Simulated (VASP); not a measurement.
# Ta (Im-3m) in VASP: single point with PBE

Aim: the single point of Ta with PBE.

Program: VASP 6.6.1. These are calculated values, not measurements. Logs are shortened: lines on timing, memory, paths and dates and some standing lists are left out, and cuts for length are marked.

### Step 1. The cell of the first run

It takes space group Im-3m (No. 229, cubic). Conventional cell: a = 3.319 Å, b = 3.319 Å, c = 3.319 Å, α = 90.00°, β = 90.00°, γ = 90.00°. Within 3.8 Å of Ta (site symmetry m-3m) lie 14 Ta at 2.87 to 3.32 Å.

### Step 2. Single point, PBE

Contents of INCAR:

```
PREC = Accurate
ENCUT = 500
EDIFF = 1E-6
ISMEAR = 0
SIGMA = 0.1
LREAL = False
LASPH = True
NELM = 120
ALGO = Normal
ISIF = 2
LWAVE = False
LCHARG = False
GGA = PE
NBANDS = 12
GGA_COMPAT = False
```

Contents of KPOINTS:

```
regular mesh
0
Gamma
  18 18 18
```

Contents of POSCAR:

```
Ta
1.0
   -1.6593556953      1.6593556953      1.6593556953
    1.6593556953     -1.6593556953      1.6593556953
    1.6593556953      1.6593556953     -1.6593556953
Ta
1
Direct
    0.0000000000      0.0000000000      0.0000000000
```

Potentials or basis: VASP PAW PBE potentials, release 64 (Ta_pv).

Launch:

```
cat potpaw_PBE.64/Ta_pv/POTCAR > POTCAR
mpirun -np 1 vasp_std > vasp.out
```

OUTCAR:

```text
PREC = Accurate
   ENCUT = 500
   EDIFF = 1E-6
   ISMEAR = 0
   LREAL = False
   LASPH = True
   NELM = 120
   ISIF = 2
   GGA = PE

 ion  position               nearest neighbor table
   1  0.000  0.000  0.000-

  LATTYP: Found a body centered cubic cell.
 ALAT       =     3.3187113906

  Lattice vectors:

 A1 = (  -1.6593556953,   1.6593556953,   1.6593556953)
 A2 = (   1.6593556953,  -1.6593556953,   1.6593556953)
 A3 = (   1.6593556953,   1.6593556953,  -1.6593556953)

Analysis of symmetry for initial positions (statically):
=====================================================================
 Subroutine PRICEL returns:
 Original cell was already a primitive cell.

 Routine SETGRP: Setting up the symmetry group for a
 body centered cubic supercell.

 Subroutine GETGRP returns: Found 48 space group operations
 (whereof 48 operations were pure point group operations)
 out of a pool of 48 trial point group operations.

The static configuration has the point symmetry O_h .

Analysis of symmetry for dynamics (positions and initial velocities):
=====================================================================
 Subroutine PRICEL returns:
 Original cell was already a primitive cell.

 Routine SETGRP: Setting up the symmetry group for a
 body centered cubic supercell.

 Subroutine GETGRP returns: Found 48 space group operations
 (whereof 48 operations were pure point group operations)
 out of a pool of 48 trial point group operations.

The dynamic configuration has the point symmetry O_h .

 Subroutine INISYM returns: Found 48 space group operations
 (whereof 48 operations are pure point group operations),
 and found     1 'primitive' translations

----------------------------------------------------------------------------------------

                                     Primitive cell

  volume of cell :      18.2759

  direct lattice vectors                    reciprocal lattice vectors
    -1.659355695  1.659355695  1.659355695     0.000000000  0.301321773  0.301321773
     1.659355695 -1.659355695  1.659355695     0.301321773  0.000000000  0.301321773
     1.659355695  1.659355695 -1.659355695     0.301321773  0.301321773  0.000000000

  length of vectors
     2.874088372  2.874088372  2.874088372     0.426133338  0.426133338  0.426133338

  position of ions in fractional coordinates (direct lattice)
     0.000000000  0.000000000  0.000000000

  ion indices of the primitive-cell ions
   primitive index   ion index
                 1           1

----------------------------------------------------------------------------------------

 KPOINTS: regular mesh

Automatic generation of k-mesh.
 Grid dimensions read from file:
 generate k-points for:   18   18   18

 Generating k-lattice:

  Cartesian coordinates                     Fractional coordinates (reciprocal lattice)
     0.000000000  0.016740098  0.016740098     0.055555556  0.000000000  0.000000000
     0.016740098  0.000000000  0.016740098     0.000000000  0.055555556  0.000000000
     0.016740098  0.016740098  0.000000000     0.000000000  0.000000000  0.055555556

  Length of vectors
     0.023674074  0.023674074  0.023674074

  Shift w.r.t. Gamma in fractional coordinates (k-lattice)
     0.000000000  0.000000000  0.000000000

 Subroutine IBZKPT returns following result:
 ===========================================

 Found    195 irreducible k-points:

 Following reciprocal coordinates:
            Coordinates               Weight
  0.000000  0.000000  0.000000      1.000000
  0.055556  0.000000  0.000000     12.000000
  0.111111  0.000000  0.000000     12.000000
  0.166667  0.000000  0.000000     12.000000
  0.222222  0.000000  0.000000     12.000000
  0.277778  0.000000  0.000000     12.000000
[... 16 lines left out ...]
  0.333333  0.111111  0.000000     48.000000
  0.388889  0.111111 -0.000000     48.000000
 [... further k-points ...]
   k-points           NKPTS =    195   k-points in BZ     NKDIM =    195   number of bands    NBANDS=     12
   number of dos      NEDOS =    301   number of ions     NIONS =      1
   total plane-waves  NPLWV =  13824
   dimension x,y,z NGX =    24 NGY =   24 NGZ =   24
   dimension x,y,z NGXF=    48 NGYF=   48 NGZF=   48
   ions per type =               1
   NGX,Y,Z   is equivalent  to a cutoff of  13.88, 13.88, 13.88 a.u.
   NGXF,Y,Z  is equivalent  to a cutoff of  27.76, 27.76, 27.76 a.u.
 SYSTEM =  unknown system
   PREC   = accura    normal or accurate (medium, high low for compatibility)
   ISTART =      0    job   : 0-new  1-cont  2-samecut
   ICHARG =      2    charge: 1-file 2-atom 10-const
   ISPIN  =      1    spin polarized calculation?
   LNONCOLLINEAR =      F non collinear calculations
   LSORBIT =      F    spin-orbit coupling
   LASPH  =      T    aspherical Exc in radial PAW
   ENCUT  =  500.0 eV  36.75 Ry    6.06 a.u.   5.24  5.24  5.24*2*pi/ulx,y,z
   NELM   =    120;   NELMIN=  2; NELMDL= -5     # of ELM steps
   EDIFF  = 0.1E-05   stopping-criterion for ELM
   LREAL  =      F    real-space projection
[... 7 lines left out ...]
   TEBEG  =    0.0;   TEEND  =   0.0 temperature during run
   PSTRESS=    0.0 pullay stress
   NELECT =      11.0000    total number of electrons
   NUPDOWN=      -1.0000    fix difference up-down
   EMIN   =  10.00;   EMAX   =-10.00  energy-range for DOS
   EFERMI =   0.00;   METHOD = LEGACY
   ISMEAR =     0;   SIGMA  =   0.10  broadening in eV -4-tet -1-fermi 0-gaus
   EFERMI_NEDOS =   21; number of points for ismear=-14 and -15
   IALGO  =     38    algorithm
   IMIX   =      4    mixing-type and parameters
     AMIX     =   0.40;   BMIX     =  1.00
     AMIX_MAG =   1.60;   BMIX_MAG =  1.00
  volume/ion in A,a.u.               =      18.28       123.33
  Fermi-wavevector in a.u.,A,eV,Ry     =   1.382228  2.612031 25.994655  1.910553
  Thomas-Fermi vector in A             =   2.506939
   LORBIT       =      0    0 simple, 1 ext, 2 COOP (PROOUT), +10 PAW based schemes
   GGA     = PE    functional components
   LHFCALC =     F    Hartree Fock is set to
   AEXX    =    0.0000 exact exchange contribution
   IVDW    =     0    specifies the selected vdW correction
   LEPSILON=     F    determine dielectric tensor
   LRPA    =     F    only Hartree local field effects (RPA)
 non-spin polarized calculation
 Gauss-broadening in eV      SIGMA  =   0.10
  energy-cutoff  :      500.00
  volume of cell :       18.28
 maximum number of plane-waves:       478
 NGX is ok and might be reduce to    24

 number of electron      11.0000001 magnetization

 Free energy of the ion-electron system (eV)
  ---------------------------------------------------
  ext. energy  EPLUGINS =         0.00000000
  ---------------------------------------------------
  free energy    TOTEN  =       -11.81619625 eV

  energy without entropy =      -11.81010966  energy(sigma->0) =      -11.81315296

 E-fermi :   5.3789     XC(G=0): -12.5436

 val. band max:        5.3579285087   @ k =   0.1111   0.1111   0.0000
 cond. band min:       5.3815001562   @ k =   0.3333   0.1667   0.0556
 fundamental gap:      0.0235716476
 Fermi energy:         5.3789049636

 k-point     1 :       0.0000    0.0000    0.0000
  band No.  band energies     occupation
      1     -27.7596      2.00000
      2     -27.7596      2.00000
      3     -27.7596      2.00000
      4      -2.4914      2.00000
      5       6.1039      0.00000
      6       6.1039      0.00000
      7       6.1039      0.00000
      8       9.3255      0.00000
      9       9.3255      0.00000
     10      20.0176      0.00000
     11      20.3107      0.00000
     12      20.3107      0.00000

 k-point     2 :       0.0556    0.0000    0.0000
  band No.  band energies     occupation
      1     -27.7962      2.00000
      2     -27.7709      2.00000
      3     -27.7598      2.00000
      4      -2.3554      2.00000
      5       6.0152      0.00000
      6       6.0790      0.00000
      7       6.2366      0.00000
      8       9.1800      0.00000
      9       9.3257      0.00000
     10      20.0178      0.00000
     11      20.4337      0.00000
     12      20.5495      0.00000

 k-point     3 :       0.1111    0.0000    0.0000
  band No.  band energies     occupation
      1     -27.9006      2.00000
      2     -27.8033      2.00000
      3     -27.7603      2.00000
      4      -1.9611      2.00000
      5       5.7708      0.00000
      6       5.9735      0.00000
      7       6.6307      0.00000
      8       8.8742      0.00000
      9       9.3336      0.00000
     10      20.0172      0.00000
     11      20.7412      0.00000
     12      21.2424      0.00000
[... 286 lines left out ...]
 k-point    23 :       0.3333    0.1111    0.0000
  band No.  band energies     occupation
      1     -28.7325      2.00000
      2     -28.1143      2.00000
      3     -27.8139      2.00000
      4       1.3608      2.00000
      5       4.1177      2.00000
      6       5.4192      0.56879
      7       9.0065      0.00000
      8      10.1577      0.00000
      9      12.1442      0.00000
     10      17.6343      0.00000
     11      18.9878      0.00000
     12      20.0276      0.00000

 k-point    24 :       0.3889    0.1111   -0.0000
  band No.  band energies     occupation
      1     -28.8087      2.00000
      2     -28.1522      2.00000
      3     -27.8152      2.00000
      4       1.4399      2.00000
      5       3.9860      2.00000
      6       5.9857      0.00000
      7       9.0714      0.00000
      8      10.3388      0.00000
      9      13.1258      0.00000
     10      16.6541      0.00000
     11      18.2663      0.00000
     12      20.0249      0.00000

 [... further k-points ...]
[... 5 lines left out ...]
  --------------------------------------------------------------------------------------
  -------------------------------------------------------------------------------------
  Total        0.0120553      0.0120553      0.0120553     -0.0000000     -0.0000000     -0.0000000
  in kB        1.0568390      1.0568390      1.0568390     -0.0000000     -0.0000000     -0.0000000
  external PRESSURE =       1.0568390 kB  Pullay stress =       0.0000000 kB

 VOLUME and BASIS-vectors are now :
 -----------------------------------------------------------------------------
  energy-cutoff  :      500.00
  volume of cell :       18.28
      direct lattice vectors                 reciprocal lattice vectors
    -1.659355695  1.659355695  1.659355695     0.000000000  0.301321773  0.301321773
     1.659355695 -1.659355695  1.659355695     0.301321773  0.000000000  0.301321773
     1.659355695  1.659355695 -1.659355695     0.301321773  0.301321773  0.000000000

 POSITION                                       TOTAL-FORCE (eV/Angst)
 -----------------------------------------------------------------------------------
      0.00000      0.00000      0.00000         0.000000      0.000000      0.000000
 -----------------------------------------------------------------------------------
    total drift:                               -0.000000      0.000000      0.000000

  FREE ENERGIE OF THE ION-ELECTRON SYSTEM (eV)
  ---------------------------------------------------
  free  energy   TOTEN  =       -11.8161962507 eV

  energy  without entropy=      -11.8101096616  energy(sigma->0) =      -11.81315296
```

Run time: 42 s. Hardware: 1 thread of Intel Xeon 8259CL, shared host; peak memory 0.17 GiB.

What came out:

```yaml
Free_energy: -11.8162 eV
Pressure: 0.1 GPa
Band_gap_on_the_k_mesh: zero (an odd number of electrons rules out a gap without spin polarisation)
```

Caveat: spin-orbit coupling is left out, which moves the levels of the heavy elements.

The gap in the log of VASP goes by the Fermi energy; the results here count the filled bands.